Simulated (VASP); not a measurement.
The system is SrSiH6.

```
CELL_PARAMETERS angstrom
2.68239 1.54868 4.57079
-2.68239 1.54868 4.57079
0.00000 -3.09735 4.57079
ATOMIC_POSITIONS crystal
Sr 0.50000 0.50000 0.50000
Si 0.00000 0.00000 0.00000
H 0.67162 0.84246 0.24224
H 0.84246 0.24224 0.67162
H 0.75776 0.32838 0.15754
H 0.15754 0.75776 0.32838
H 0.32838 0.15754 0.75776
H 0.24224 0.67162 0.84246
```

```yaml
Program: VASP 6.6.1
Task: relaxation of cell and atoms
Functional: PBEsol
Potentials_or_basis: VASP PAW PBE potentials, release 64 (Sr_sv, Si, H)
Cutoff: 600 eV
k_mesh: 6 × 6 × 6
Occupations: fermi-dirac, width 0.03 eV
Spin: no spin polarisation
```

At the start: pressure -3.5 GPa; volume 14.24 Å³/atom.

Problem. How do energy, volume and symmetry change on relaxing?

Solution. Over 46 steps the energy falls by 554.6 meV/atom and the volume is 9.28 Å³/atom (-34.8 %); space group R-3 (No. 148, to 0.1 Å) before, R-3m (No. 166, to 0.1 Å).

The path:
```csv
step,energy change (eV),largest force (eV/Å),pressure (GPa),volume (Å³)
1,0.0000,3.2067,-3.50,113.93
3,-3.4785,0.5979,3.91,103.15
5,-3.5397,0.2121,2.03,104.18
7,-3.5839,0.1621,0.88,107.19
9,-3.6087,0.1149,-0.41,110.53
11,-3.6264,0.2663,-0.05,109.60
13,-3.6675,0.2144,-0.57,108.66
15,-3.8014,0.1667,-3.38,104.93
17,-3.8174,0.2788,-4.28,103.87
19,-3.8232,0.3467,-4.82,103.14
21,-3.8548,0.4213,-5.46,101.02
23,-3.9219,0.5142,-6.24,96.97
25,-4.2280,0.3102,-4.29,85.91
27,-4.3880,0.2033,-0.46,74.62
29,-4.3952,0.1571,0.01,74.27
31,-4.4063,0.0812,0.27,75.24
33,-4.4108,0.0613,-0.20,75.89
35,-4.4116,0.2006,0.96,75.15
37,-4.4158,0.1115,0.35,75.51
39,-4.4228,0.0777,-0.10,75.58
41,-4.4300,0.0687,-0.47,75.30
43,-4.4355,0.0416,0.17,74.13
45,-4.4363,0.0268,-0.15,74.35
46,-4.4366,0.0070,-0.01,74.27
```

Final structure:
```
Sr Si H
1.0
     2.28174    1.31736    4.11788
    -2.28174    1.31736    4.11788
     0.00000   -2.63473    4.11788
Sr Si H
1 1 6
Direct
  0.50000 0.50000 0.50000
  0.00000 0.00000 0.00000
  0.59360 0.09244 0.08996
  0.09244 0.08996 0.59360
  0.91004 0.40640 0.90756
  0.90756 0.91004 0.40640
  0.40640 0.90756 0.91004
  0.08996 0.59360 0.09244
```

Caveat: the volume moved by over 15 % at a fixed basis, so the end points are rough; the PAW data sets were made with another functional, which shifts forces and pressure a little.

The PBEsol cell relaxation behind this (8 atoms in its input) took 21 min of wall time on one MPI rank of Intel Xeon 6975P-C (Granite Rapids). The command was `mpirun -np 1 vasp_std > vasp.out`. The host was shared with other jobs.
